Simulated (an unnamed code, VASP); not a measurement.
One calculation of Al3Cu2, two programs

The input INCAR:

```
PREC     = Accurate       # precision mode
ENCUT    = 520            # plane-wave cutoff, eV
EDIFF    = 1E-6           # SCF threshold, eV
ISMEAR   = -1             # smearing method
SIGMA    = 0.1482         # smearing width, eV
LREAL    = Auto         
LASPH    = True           # aspherical terms in the spheres
NELM     = 100            # most SCF steps
ALGO     = Normal         # electronic algorithm
ISIF     = 2              # what is computed and relaxed
LWAVE    = False          # write WAVECAR
LCHARG   = True           # write CHGCAR
GGA      = PS             # functional
LELF     = True           # ELF
LVHAR    = True         
NBANDS   = 78             # bands
```

KPOINTS

```
Automatic mesh
0
Gamma
  4 3 3
```

POSCAR

```
Al3Cu2
1.0
    6.8921920000     -0.1854640000     -0.0600550000
   -0.1854640000      6.9738980000      0.0067840000
   -0.0600550000      0.0067840000      7.0022850000
Al Cu
12 8
Direct
    0.5869383187      0.1535807017      0.8642322489
    0.2144969685      0.8880920476      0.5581344178
    0.9989407166      0.9846964410      0.9324111951
    0.5227593833      0.7366434208      0.3511892691
    0.9242417533      0.4895630533      0.9377741069
    0.6287706762      0.4643591669      0.6759949086
    0.8905548447      0.1123858858      0.5664304265
    0.6569334436      0.6849021597      0.9946179242
    0.2162272989      0.4079280610      0.4838006662
    0.1272600854      0.6086266098      0.2367761369
    0.4036197253      0.3582967865      0.0812178842
    0.2547299727      0.6317906534      0.8374502399
    0.9082444618      0.8837988100      0.2890173003
    0.8900133744      0.1928994300      0.1632963782
    0.1964684276      0.0722423542      0.2730923849
    0.8563414845      0.7988016992      0.6962610662
    0.2053474073      0.2358476439      0.7916245360
    0.4765815324      0.8239277945      0.7452461432
    0.8087235595      0.5210151288      0.3308238109
    0.5337739883      0.2465495627      0.3538302079
```

Input for the unnamed code:

```yaml
crystal:
  lattice:
    - [6.892192, -0.185464, -0.060055]
    - [-0.185464, 6.973898, 0.006784]
    - [-0.060055, 0.006784, 7.002285]
  atoms:
    - { symbol: Al, position: [0.5869383187, 0.1535807017, 0.8642322489] }
    - { symbol: Al, position: [0.2144969685, 0.8880920476, 0.5581344178] }
    - { symbol: Al, position: [0.9989407166, 0.984696441, 0.9324111951] }
    - { symbol: Al, position: [0.5227593833, 0.7366434208, 0.3511892691] }
    - { symbol: Al, position: [0.9242417533, 0.4895630533, 0.9377741069] }
    - { symbol: Al, position: [0.6287706762, 0.4643591669, 0.6759949086] }
    - { symbol: Al, position: [0.8905548447, 0.1123858858, 0.5664304265] }
    - { symbol: Al, position: [0.6569334436, 0.6849021597, 0.9946179242] }
    - { symbol: Al, position: [0.2162272989, 0.407928061, 0.4838006662] }
    - { symbol: Al, position: [0.1272600854, 0.6086266098, 0.2367761369] }
    - { symbol: Al, position: [0.4036197253, 0.3582967865, 0.0812178842] }
    - { symbol: Al, position: [0.2547299727, 0.6317906534, 0.8374502399] }
    - { symbol: Cu, position: [0.9082444618, 0.88379881, 0.2890173003] }
    - { symbol: Cu, position: [0.8900133744, 0.19289943, 0.1632963782] }
    - { symbol: Cu, position: [0.1964684276, 0.0722423542, 0.2730923849] }
    - { symbol: Cu, position: [0.8563414845, 0.7988016992, 0.6962610662] }
    - { symbol: Cu, position: [0.2053474073, 0.2358476439, 0.791624536] }
    - { symbol: Cu, position: [0.4765815324, 0.8239277945, 0.7452461432] }
    - { symbol: Cu, position: [0.8087235595, 0.5210151288, 0.3308238109] }
    - { symbol: Cu, position: [0.5337739883, 0.2465495627, 0.3538302079] }
basis:
  ecutwfc: 420
kpoints:
  mp_grid: { grid: [4, 3, 3] }
hamiltonian:
  xc: pbesol
scf:
  occupations: { method: fermi_dirac, width: 0.1482 }
output:
  forces: true
  stress: true
  eigenvalues: true
  populations: true
  write_density: true
  write_potential: true
  elf: true
  volumetric_format: npy
```

Alike in both runs: task single point; functional PBEsol; k mesh 4 × 3 × 3; occupations fermi-dirac, width 0.1482 eV; no spin polarisation.

```csv
,VASP,unnamed code
version,VASP 6.6.1,unnamed code
potentials or method,"VASP PAW PBE potentials, release 64 (Al, Cu)","scalar-relativistic, plane waves, PAW"
plane-wave cutoff (eV),520,420
valence electrons in the cell,124,188
```

```csv
,VASP,unnamed code,unnamed code less VASP
gap on the k mesh at the Fermi level (eV),none,none,-
rms of the force components (eV/Å),1.001,0.997,-0.0041
```

VASP's potentials were made for PBE, not for PBEsol. Atom by atom the forces differ by 0.009 eV/Å (rms over components). A gap of «none» marks a metal or a gap that the smearing closes. VASP's potentials hold 124 valence electrons a cell and the unnamed code's 188, so a difference there can come from the potentials and not from the codes.

Cost of the runs:

|  | unnamed code | VASP |
| --- | --- | --- |
| wall time | 102 s | not given |
| run on | 2 threads | 1 core |
| processor | Intel Xeon at 2.5 GHz (Skylake/Cascade Lake) | Intel Xeon 6975P-C (Granite Rapids) |
| launch command | `dft run input.yaml --threads 2 --pin off --max-ram 5120MiB --backend cpu --events-out ev --progress --plain --runs-dir out` | `mpirun -np 1 vasp_std > vasp.out` |

Each time is that of a single run on a host shared with other jobs, which can slow it. A time includes anything else that the run computed. The unnamed code was a development build.
